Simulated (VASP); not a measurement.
# Cd2Sn (P1) in VASP: single point with PBE

Aim: the single point of Cd2Sn with PBE.

All numbers are computed with VASP 6.6.1; they aren't measurements. Logs are shortened: lines on timing, memory, paths and dates and some standing lists are left out, and cuts for length are marked.

## Step 1: The cell of the first run

The typed cell holds 3 atoms: a = 4.251 Å, b = 3.884 Å, c = 6.580 Å, α = 87.27°, β = 93.89°, γ = 118.76°.

## Step 2: Single point, PBE

File INCAR:

```
SYSTEM = Cd2Sn
PREC     = Accurate       ! precision mode
ENCUT    = 500            ! plane-wave cutoff, eV
EDIFF    = 1E-6           ! SCF threshold, eV
ISMEAR   = -1             ! smearing method
SIGMA    = 0.15           ! smearing width, eV
LREAL    = .False.        ! projectors in reciprocal space
LASPH    = .True.         ! aspherical terms in the spheres
NELM     = 120            ! most SCF steps
ALGO     = Normal         ! electronic algorithm
ISIF     = 2              ! what is computed and relaxed
LWAVE    = .False.        ! write WAVECAR
LCHARG   = .False.        ! write CHGCAR
GGA      = PE             ! functional
NBANDS   = 26             ! bands
GGA_COMPAT= .False.
```

File KPOINTS:

```
Automatic mesh
0
Gamma
  2 2 1
  0.5 0.5 0
```

File POSCAR:

```
Cd2Sn
1.0
    4.2457090000      0.1542020000     -0.1409560000
   -1.9893120000      3.3347230000      0.0935100000
   -0.2301800000      0.0434290000      6.5756540000
Sn Cd
1 2
Direct
    0.8881550000      0.9539410000      0.8114590000
    1.2182750000      1.6176230000      1.1105400000
    1.5537020000      1.2573680000      1.5954060000
```

Potentials or basis: VASP PAW PBE potentials, release 64 (Sn_d, Cd).

Launch:

```
cat potpaw_PBE.64/Sn_d/POTCAR potpaw_PBE.64/Cd/POTCAR > POTCAR
mpirun -np 1 vasp_std > vasp.out
```

OUTCAR:

```text
SYSTEM = Cd2Sn
   PREC = Accurate
   ENCUT = 500
   EDIFF = 1E-6
   ISMEAR = -1
   LREAL = .False.
   LASPH = .True.
   NELM = 120
   ISIF = 2
   GGA = PE

 ion  position               nearest neighbor table
   1  0.888  0.954  0.811-   3 2.57   3 2.78   3 2.93   2 2.95   2 3.02   2 3.26
   2  0.218  0.618  0.111-   1 2.95   1 3.02   1 3.26
   3  0.554  0.257  0.595-   1 2.57   1 2.78   1 2.93

  LATTYP: Found a triclinic cell.
 ALAT       =     4.1552588608
 B/A-ratio  =     2.3298557634
 C/A-ratio  =     0.9347509855
 COS(alpha) =     0.0110123836
 COS(beta)  =     0.4424827817
 COS(gamma) =     0.6639957730

  Lattice vectors:

 A1 = (  -2.2563970000,  -3.4889250000,   0.0474460000)
 A2 = (  -6.2719260000,  -3.6865560000,  -6.3872520000)
 A3 = (   1.9893120000,  -3.3347230000,  -0.0935100000)

Analysis of symmetry for initial positions (statically):
=====================================================================
 Subroutine PRICEL returns:
 Original cell was already a primitive cell.

 Routine SETGRP: Setting up the symmetry group for a
 triclinic supercell.

 Subroutine GETGRP returns: Found  1 space group operations
 (whereof  1 operations were pure point group operations)
 out of a pool of  2 trial point group operations.

The static configuration has the point symmetry C_1 .

Analysis of symmetry for dynamics (positions and initial velocities):
=====================================================================
 Subroutine PRICEL returns:
 Original cell was already a primitive cell.

 Routine SETGRP: Setting up the symmetry group for a
 triclinic supercell.

 Subroutine GETGRP returns: Found  1 space group operations
 (whereof  1 operations were pure point group operations)
 out of a pool of  2 trial point group operations.

The dynamic configuration has the point symmetry C_1 .

 Subroutine INISYM returns: Found  1 space group operations
 (whereof  1 operations are pure point group operations),
 and found     1 'primitive' translations

----------------------------------------------------------------------------------------

                                     Primitive cell

  volume of cell :      95.0004

  direct lattice vectors                    reciprocal lattice vectors
     4.245709000  0.154202000 -0.140956000     0.230777213  0.137467901  0.007170421
    -1.989312000  3.334723000  0.093510000    -0.010737858  0.293534270 -0.002314529
    -0.230180000  0.043429000  6.575654000     0.005099649 -0.001227477  0.152262748

  length of vectors
     4.250846006  3.884132315  6.579824803     0.268713529  0.293739726  0.152353068

  position of ions in fractional coordinates (direct lattice)
     0.888155000  0.953941000  0.811459000
     0.218275000  0.617623000  0.110540000
     0.553702000  0.257368000  0.595406000

  ion indices of the primitive-cell ions
   primitive index   ion index
                 1           1
                 2           2
                 3           3

----------------------------------------------------------------------------------------

 KPOINTS: Automatic mesh

Automatic generation of k-mesh.
 Grid dimensions read from file:
 generate k-points for:    2    2    1

 Generating k-lattice:

  Cartesian coordinates                     Fractional coordinates (reciprocal lattice)
     0.115388606  0.068733951  0.003585210     0.500000000  0.000000000  0.000000000
    -0.005368929  0.146767135 -0.001157264    -0.000000000  0.500000000  0.000000000
     0.005099649 -0.001227477  0.152262748    -0.000000000  0.000000000  1.000000000

  Length of vectors
     0.134356765  0.146869863  0.152353068

  Shift w.r.t. Gamma in fractional coordinates (k-lattice)
     0.500000000  0.500000000  0.000000000

 Subroutine IBZKPT returns following result:
 ===========================================

 Found      2 irreducible k-points:

 Following reciprocal coordinates:
            Coordinates               Weight
  0.250000  0.250000 -0.000000      2.000000
 -0.250000  0.250000  0.000000      2.000000
   k-points           NKPTS =      2   k-points in BZ     NKDIM =      2   number of bands    NBANDS=     26
   number of dos      NEDOS =    301   number of ions     NIONS =      3
   total plane-waves  NPLWV =  43008
   dimension x,y,z NGX =    32 NGY =   28 NGZ =   48
   dimension x,y,z NGXF=    64 NGYF=   56 NGZF=   96
   ions per type =               1   2
   NGX,Y,Z   is equivalent  to a cutoff of  12.51, 11.98, 12.13 a.u.
   NGXF,Y,Z  is equivalent  to a cutoff of  25.03, 23.97, 24.26 a.u.
 SYSTEM =  Cd2Sn
   PREC   = accura    normal or accurate (medium, high low for compatibility)
   ISTART =      0    job   : 0-new  1-cont  2-samecut
   ICHARG =      2    charge: 1-file 2-atom 10-const
   ISPIN  =      1    spin polarized calculation?
   LNONCOLLINEAR =      F non collinear calculations
   LSORBIT =      F    spin-orbit coupling
   LASPH  =      T    aspherical Exc in radial PAW
   ENCUT  =  500.0 eV  36.75 Ry    6.06 a.u.   7.75  7.08 12.00*2*pi/ulx,y,z
   NELM   =    120;   NELMIN=  2; NELMDL= -5     # of ELM steps
   EDIFF  = 0.1E-05   stopping-criterion for ELM
   LREAL  =      F    real-space projection
   EDIFFG = 0.1E-04   stopping-criterion for IOM
   NSW    =      0    number of steps for IOM
   IBRION =     -1    ionic relax: 0-MD 1-quasi-New 2-CG
   NFREE  =      0    steps in history (QN), initial steepest desc. (CG)
   ISIF   =      2    stress and relaxation
   ISYM   =      2    0-nonsym 1-usesym 2-fastsym
   POTIM  = 0.5000    time-step for ionic-motion
   TEBEG  =    0.0;   TEEND  =   0.0 temperature during run
   PSTRESS=    0.0 pullay stress
   NELECT =      38.0000    total number of electrons
   NUPDOWN=      -1.0000    fix difference up-down
   EMIN   =  10.00;   EMAX   =-10.00  energy-range for DOS
   EFERMI =   0.00;   METHOD = LEGACY
   ISMEAR =    -1;   SIGMA  =   0.15  broadening in eV -4-tet -1-fermi 0-gaus
   EFERMI_NEDOS =   21; number of points for ismear=-14 and -15
   IALGO  =     38    algorithm
   IMIX   =      4    mixing-type and parameters
     AMIX     =   0.40;   BMIX     =  1.00
     AMIX_MAG =   1.60;   BMIX_MAG =  1.00
  volume/ion in A,a.u.               =      31.67       213.70
  Fermi-wavevector in a.u.,A,eV,Ry     =   1.206223  2.279431 19.796120  1.454974
  Thomas-Fermi vector in A             =   2.341896
   LORBIT       =      0    0 simple, 1 ext, 2 COOP (PROOUT), +10 PAW based schemes
   GGA     = PE    functional components
   LHFCALC =     F    Hartree Fock is set to
   AEXX    =    0.0000 exact exchange contribution
   IVDW    =     0    specifies the selected vdW correction
   LEPSILON=     F    determine dielectric tensor
   LRPA    =     F    only Hartree local field effects (RPA)
 non-spin polarized calculation
  energy-cutoff  :      500.00
  volume of cell :       95.00
 maximum number of plane-waves:      2417
 NGX is ok and might be reduce to    30
   NGX = 15   NGY = 15   NGZ = 23

 number of electron      38.0000005 magnetization

 Free energy of the ion-electron system (eV)
  ---------------------------------------------------
  ext. energy  EPLUGINS =         0.00000000
  ---------------------------------------------------
  free energy    TOTEN  =        -4.15909630 eV

  energy without entropy =       -4.07575961  energy(sigma->0) =       -4.11742796

 E-fermi :   2.0746     XC(G=0):  -9.1055

 val. band max:        1.6427622146   @ k =  -0.2500   0.2500   0.0000
 cond. band min:       2.4599575724   @ k =   0.2500   0.2500  -0.0000
 fundamental gap:      0.8171953579
 Fermi energy:         2.0746313106

 k-point     1 :       0.2500    0.2500   -0.0000
  band No.  band energies     occupation
      1     -18.8330      2.00000
      2     -18.8010      2.00000
      3     -18.7423      2.00000
      4     -18.6450      2.00000
      5     -18.6071      2.00000
      6      -6.9360      2.00000
[... 18 lines left out ...]
     25       9.5353      0.00000
     26      11.4721      0.00000

 k-point     2 :      -0.2500    0.2500    0.0000
  band No.  band energies     occupation
      1     -18.8505      2.00000
      2     -18.7955      2.00000
      3     -18.7379      2.00000
      4     -18.6474      2.00000
      5     -18.6088      2.00000
      6      -6.9292      2.00000
[... 18 lines left out ...]
     25       8.8888      0.00000
     26       9.5917      0.00000

------------------------ aborting loop because EDIFF is reached ----------------------------------------

  FORCE on cell =-STRESS in cart. coord.  units (eV):
  Direction    XX          YY          ZZ          XY          YZ          ZX
  --------------------------------------------------------------------------------------
  -------------------------------------------------------------------------------------
  Total        2.9030966      0.2634724      2.9054940     -5.7023983     -0.6939913      2.0496277
  in kB       48.9605988      4.4434500     49.0010300    -96.1706998    -11.7041327     34.5668828
  external PRESSURE =      34.1350263 kB  Pullay stress =       0.0000000 kB

 VOLUME and BASIS-vectors are now :
 -----------------------------------------------------------------------------
  energy-cutoff  :      500.00
  volume of cell :       95.00
      direct lattice vectors                 reciprocal lattice vectors
     4.245709000  0.154202000 -0.140956000     0.230777213  0.137467901  0.007170421
    -1.989312000  3.334723000  0.093510000    -0.010737858  0.293534270 -0.002314529
    -0.230180000  0.043429000  6.575654000     0.005099649 -0.001227477  0.152262748

 POSITION                                       TOTAL-FORCE (eV/Angst)
 -----------------------------------------------------------------------------------
      1.68638      3.35333      5.29989         1.146175     -0.173910      1.259825
     -0.32736      2.09806      0.75386         0.028577      0.036325      0.257896
      1.70182      0.96949      3.86120        -1.174752      0.137585     -1.517721
 -----------------------------------------------------------------------------------
    total drift:                               -0.000408      0.000168     -0.000119

  FREE ENERGIE OF THE ION-ELECTRON SYSTEM (eV)
  ---------------------------------------------------
  free  energy   TOTEN  =        -4.1590962998 eV

  energy  without entropy=       -4.0757596130  energy(sigma->0) =       -4.11742796
```

Run time: 4.2 s. Hardware: 1 thread of Intel Xeon 6975P-C (Granite Rapids), shared host; peak memory 0.19 GiB.

What came out:

- Free energy: -4.1591 eV
- Pressure: 3.4 GPa
- Largest force: 1.924 eV/Å
- Band gap on the k mesh: 0.82 eV, indirect (least direct gap 0.99 eV)

Forces in eV/Å, atoms in the order of the input:
```
Sn   1.146 -0.174  1.260
Cd   0.029  0.036  0.258
Cd  -1.175  0.138 -1.518
```

Stress tensor (GPa, compression positive):
```
 4.90 -9.62  3.46
-9.62  0.44 -1.17
 3.46 -1.17  4.90
```

Levels at points of the mesh, in eV from the valence-band top:
```
           k point  band 15  band 16  band 17  band 18  band 19  band 20  band 21  band 22  band 23  band 24
(0.25, 0.25, 0.00)    -7.62    -5.82    -2.58    -1.57    -0.17     0.82     2.46     3.37     4.02     4.94
```

Caveat: the k points lie up to 0.96 Å⁻¹ apart; spin-orbit coupling is left out, which moves the levels of the heavy elements; forces of over 1 eV/Å act on the atoms, so gaps and moduli don't describe the material at rest. A k mesh can miss the band edges.
